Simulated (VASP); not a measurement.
Here is a VASP 6.6.1 calculation.

The input POSCAR:

```
Ti3Al5
1.0
    3.7776033199      0.0000000000      0.0000000000
    0.0000000000      3.7776033199      0.0000000000
    0.0000000000      0.0000000000      8.0674627392
Ti Al
3 5
Direct
    0.0000000000      0.0000000000      0.5000000000
    0.5000000000      0.5000000000      0.0000000000
    0.5000000000      0.5000000000      0.5000000000
    0.0000000000      0.5000000000      0.2499041397
    0.0000000000      0.5000000000      0.7500958603
    0.5000000000      0.0000000000      0.2499041397
    0.5000000000      0.0000000000      0.7500958603
    0.0000000000      0.0000000000      0.0000000000
```

INCAR.step1

```
SYSTEM = Ti3Al5
  PREC = Accurate
  ENCUT = 520
  ISMEAR = 0
  SIGMA = 0.1
  LREAL = .FALSE.
  LASPH = .TRUE.
  NELM = 60
  NBANDS = 36
  GGA = PE
  ALGO = Normal
  EDIFF = 1E-4
  LWAVE = .TRUE.
  LCHARG = .FALSE.
```

The input INCAR.step2:

```
SYSTEM = Ti3Al5
  PREC = Accurate
  ENCUT = 520
  EDIFF = 1E-6
  ISMEAR = 0
  SIGMA = 0.1
  LREAL = .FALSE.
  LASPH = .TRUE.
  NELM = 60
  ALGO = Normal
  ISIF = 2
  LWAVE = .FALSE.
  LCHARG = .TRUE.
  METAGGA = R2SCAN
  LMIXTAU = .TRUE.
  LELF = .TRUE.
  LVHAR = .TRUE.
  NBANDS = 36
  ISTART = 1
```

Contents of KPOINTS:

```
Automatic mesh
0
G
  10 10 4
  0 0 0
```

Potentials or basis: VASP PAW PBE potentials, release 64 (Ti_sv, Al).

Run with:

```console
$ cat potpaw_PBE.64/Ti_sv/POTCAR potpaw_PBE.64/Al/POTCAR > POTCAR
$ cp INCAR.step1 INCAR
$ mpirun -np 1 vasp_std > vasp.out
$ cp INCAR.step2 INCAR
$ mpirun -np 1 vasp_std > vasp.out
```

(1) Estimate the band gap on the k mesh.

(2) Estimate the largest force.

(3) What does it give for the pressure?

Answers

(1) zero (an odd number of electrons rules out a gap without spin polarisation).

(2) 0.015 eV/Å.

(3) 13.4 GPa.

Caveat: the cell stands under pressure; the PAW data sets were made with another functional, which shifts forces and pressure a little.

The r2SCAN single point behind this (8 atoms in its input) took 26 min of wall time on one MPI rank of Intel Xeon 8259CL. The host was shared with other jobs, which can slow a run.
